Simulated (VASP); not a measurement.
Write the native input for VASP 6.6.1 that does the following.

| Item | Value |
| --- | --- |
| Task | G0W0 quasiparticle levels |
| Functional | PBE |
| Potentials or basis | VASP PAW PBE potentials, release 64 (Li_GW, F_GW) |
| Cutoff | 500 eV |
| k mesh | 6 × 6 × 6 |
| Occupations | gaussian, width 0.01 eV |
| Spin | no spin polarisation |
| Dipole correction | no |
| GW scheme | G0W0 |
| GW iterations | 1 |
| Cutoff of the response function | 150 |
| Frequency points | 96 |
| Empty bands | 66 |
| Further INCAR settings | ALGO = EVGW0; EDIFF = 1e-08; NBANDS = 70 |

The system is LiF.

```
Li F
1.0
     0.00000    2.00485    1.98853
     2.00485    0.00000    1.98853
     2.00485    2.00485    0.00000
Li F
1 1
Direct
  0.00000 0.00000 0.00000
  0.50000 0.50000 0.50000
```

One way to write it, as run:

POSCAR

```
LiF
1.0
    0.0000000000      2.0048460980      1.9885317940
    2.0048460980      0.0000000000      1.9885317940
    2.0048460980      2.0048460980      0.0000000000
Li F
1 1
Direct
    0.0000000000      0.0000000000      0.0000000000
    0.5000000000      0.5000000000      0.5000000000
```

INCAR.step1

```
  ALGO = Normal
  EDIFF = 1E-8
  ENCUT = 500
  GGA = PE
  ISMEAR = 0
  LASPH = True
  LCHARG = False
  LREAL = False
  LWAVE = True
  NELM = 100
  PREC = Accurate
  SIGMA = 0.01
```

INCAR.step2

```
  ALGO = Exact
  EDIFF = 1E-8
  ENCUT = 500
  GGA = PE
  ISMEAR = 0
  ISTART = 1
  LASPH = True
  LCHARG = False
  LOPTICS = True
  LREAL = False
  LWAVE = True
  NBANDS = 70
  NELM = 1
  PREC = Accurate
  SIGMA = 0.01
```

INCAR.step3

```
  ALGO = EVGW0
  EDIFF = 1E-8
  ENCUT = 500
  ENCUTGW = 150.0
  GGA = PE
  ISMEAR = 0
  ISTART = 1
  LASPH = True
  LCHARG = False
  LREAL = False
  LWAVE = False
  NBANDS = 70
  NBANDSGW = 12
  NELMGW = 1
  NOMEGA = 96
  OMEGAMAX = 20
  PREC = Accurate
  PRECFOCK = Fast
  SIGMA = 0.01
```

KPOINTS

```
k-points
0
Gamma
  6 6 6
```

Potentials or basis: VASP PAW PBE potentials, release 64 (Li_GW, F_GW).

Run with:

```bash
$ cat potpaw_PBE.64/Li_GW/POTCAR potpaw_PBE.64/F_GW/POTCAR > POTCAR
$ cp INCAR.step1 INCAR
$ mpirun -np 1 vasp_std > vasp.out
$ cp INCAR.step2 INCAR
$ mpirun -np 1 vasp_std > vasp.out
$ cp INCAR.step3 INCAR
$ mpirun -np 1 vasp_std > vasp.out
```

Results of the run:

```yaml
Quasiparticle_gap: 13.59 eV
Least_direct_quasiparticle_gap: 13.59 eV
Band_gap_of_the_starting_levels_on_the_mesh: 9.24 eV
Least_direct_gap_of_the_starting_levels_on_the_mesh: 9.24 eV
```

Caveat: the k points lie up to 0.45 Å⁻¹ apart; bands, screening cutoff and mesh are small and nothing is extrapolated, so the quasiparticle values aren't converged.

Wall time 9.8 min on 1 thread of Intel(R) Xeon(R) Platinum 8259CL CPU @ 2.50GHz (Skylake/Cascade Lake), with other jobs on the host, peak memory 0.33 GiB.
